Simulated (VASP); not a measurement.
# PaAgGe: single point with PBEsol

Crystal: PaAgGe.

```
CELL_PARAMETERS angstrom
4.29721 0.00000 0.00000
-2.14860 3.72149 0.00000
0.00000 0.00000 4.62791
ATOMIC_POSITIONS crystal
Pa 0.00000 0.00000 0.00000
Ag 0.66667 0.33333 0.50000
Ge 0.33333 0.66667 0.50000
```

```yaml
Program: VASP 6.6.1
Task: single point
Functional: PBEsol
Potentials_or_basis: VASP PAW PBE potentials, release 64 (Pa, Ag, Ge_d)
Cutoff: 520 eV
k_mesh: 6 × 6 × 4
Occupations: gaussian, width 0.05 eV
Spin: collinear spin
Starting_moments: "[2.0, 0.0, 0.0] μB"
Dipole_correction: no
Further_INCAR_settings: ALGO = Normal; EDIFF = 1e-06; NBANDS = 30
```

* Pressure: -11.7 GPa
* Net moment: 0.62 μB per cell
* Site moments: Pa +0.56; Ag -0.00; Ge -0.02 μB
* Valence electrons inside the program's atomic spheres: Pa 10.18; Ag 10.03; Ge 12.35

Stress tensor (GPa, compression positive):
```
 -8.22   0.00   0.00
  0.00  -8.22   0.00
  0.00   0.00 -18.70
```

Levels at points of the mesh, in eV from the Fermi level:
Spin up:
```tsv
k point	band 15	band 16	band 17	band 18	band 19	band 20	band 21	band 22	band 23	band 24
(0.00, 0.00, 0.00)	-5.00	-1.04	-0.61	-0.15	-0.15	-0.13	0.24	0.24	0.27	0.27
(0.50, 0.00, 0.00)	-5.00	-4.07	-1.18	-1.03	-0.39	-0.08	0.14	0.20	0.35	0.35
(0.00, 0.00, 0.50)	-4.49	-4.30	-0.24	-0.24	-0.20	0.03	0.36	0.36	0.61	1.41
(0.50, 0.00, 0.50)	-4.63	-3.63	-1.80	-1.71	-0.26	0.04	0.18	0.20	0.32	0.39
```
Spin down:
```
           k point  band 15  band 16  band 17  band 18  band 19  band 20  band 21  band 22  band 23  band 24
(0.00, 0.00, 0.00)    -5.00    -0.92    -0.41    -0.06    -0.06     0.09     0.50     0.50     0.57     0.57
(0.50, 0.00, 0.00)    -4.99    -4.05    -1.13    -0.95    -0.24     0.20     0.41     0.42     0.67     0.72
(0.00, 0.00, 0.50)    -4.48    -4.21     0.00     0.00     0.11     0.38     0.63     0.63     0.82     1.56
(0.50, 0.00, 0.50)    -4.62    -3.60    -1.76    -1.62    -0.14     0.38     0.42     0.45     0.64     0.68
```

It took 65 s on 1 thread of Intel(R) Xeon(R) Platinum 8488C (Sapphire Rapids), on a shared host, peak memory 0.27 GiB.

Caveat: the stress differs along the axes, from -19 to -8 GPa; a moment this small can come from the mesh or the smearing; the PAW data sets were made with another functional, which shifts forces and pressure a little; spin-orbit coupling is left out, which moves the levels of the heavy elements.
